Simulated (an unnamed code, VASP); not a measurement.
**SiH9C2N in VASP and in the unnamed code**

The input INCAR:

```
SYSTEM = SiH9C2N
PREC = Accurate ; ENCUT = 520
EDIFF = 1E-6 ; ISMEAR = 0
SIGMA = 0.005 ; LREAL = .False.
LASPH = .True. ; NELM = 120
ALGO = Normal ; ISIF = 2
LWAVE = .False. ; LCHARG = .False.
GGA = PE ; NBANDS = 25
GGA_COMPAT = .False. ; NELMDL = -8
```

Contents of KPOINTS:

```
Automatic mesh
0
Gamma
  1 1 1
  0 0 0
```

File POSCAR:

```
SiH9C2N
1.0
   14.9492078395      0.0000000000      0.0000000000
    0.0000000000     15.4492078395      0.0000000000
    0.0000000000      0.0000000000     15.9492078395
Si N C H
1 1 2 9
Direct
    0.5534159100      0.4547585600      0.5766532600
    0.5105106400      0.5027623700      0.4873616000
    0.5137211000      0.5961447900      0.4769735700
    0.4379032900      0.4618864600      0.4415193700
    0.6410231500      0.4970135500      0.5955299800
    0.4962302400      0.4624795700      0.6540536400
    0.5647375800      0.3604475000      0.5588771900
    0.5715249000      0.6231409600      0.5104533600
    0.4527573900      0.6288579600      0.5005099000
    0.5207577800      0.6128524000      0.4100388800
    0.4407255000      0.3912892900      0.4490970500
    0.4434822200      0.4764334300      0.3739897200
    0.3710989900      0.4840993500      0.4624829600
```

Input for the unnamed code:

```yaml
crystal:
  lattice:
    - [14.9492078395, 0.0, 0.0]
    - [0.0, 15.4492078395, 0.0]
    - [0.0, 0.0, 15.9492078395]
  atoms:
    - { symbol: Si, position: [0.55341591, 0.45475856, 0.57665326] }
    - { symbol: "N", position: [0.51051064, 0.50276237, 0.4873616] }
    - { symbol: C, position: [0.5137211, 0.59614479, 0.47697357] }
    - { symbol: C, position: [0.43790329, 0.46188646, 0.44151937] }
    - { symbol: H, position: [0.64102315, 0.49701355, 0.59552998] }
    - { symbol: H, position: [0.49623024, 0.46247957, 0.65405364] }
    - { symbol: H, position: [0.56473758, 0.3604475, 0.55887719] }
    - { symbol: H, position: [0.5715249, 0.62314096, 0.51045336] }
    - { symbol: H, position: [0.45275739, 0.62885796, 0.5005099] }
    - { symbol: H, position: [0.52075778, 0.6128524, 0.41003888] }
    - { symbol: H, position: [0.4407255, 0.39128929, 0.44909705] }
    - { symbol: H, position: [0.44348222, 0.47643343, 0.37398972] }
    - { symbol: H, position: [0.37109899, 0.48409935, 0.46248296] }
hamiltonian:
  xc: pbe
kpoints:
  mp_grid: { grid: [1, 1, 1] }
scf:
  occupations: { method: gaussian, width: 0.005 }
  max_iter: 140
  lower_state_search: "off"
output:
  forces: true
```

Alike in both runs: task single point; functional PBE; k mesh 1 × 1 × 1; occupations gaussian, width 0.005 eV; no spin polarisation.

|  | VASP | unnamed code |
| --- | --- | --- |
| version | VASP 6.6.1 | unnamed code |
| potentials or method | VASP PAW PBE potentials, release 64 (Si, N, C, H) | scalar-relativistic, plane waves, PAW |
| plane-wave cutoff (eV) | 520 | 420 |
| valence electrons in the cell | 26 | 26 |

The unnamed code gave:

* rms of the force components (eV/Å): 0.007

Q: Which values does VASP return?

A: rms of the force components (eV/Å): 0.018.

Atom by atom the forces differ by 0.014 eV/Å (rms over components).

How long it took:

- unnamed code: 7 s of wall time on 1 NVIDIA H100 GPU, with 2 threads of an AMD EPYC 7R13 (Zen 3).

Each run was timed once on a shared host, so it is rough. A time includes anything else that the run computed. The unnamed code was a development build.
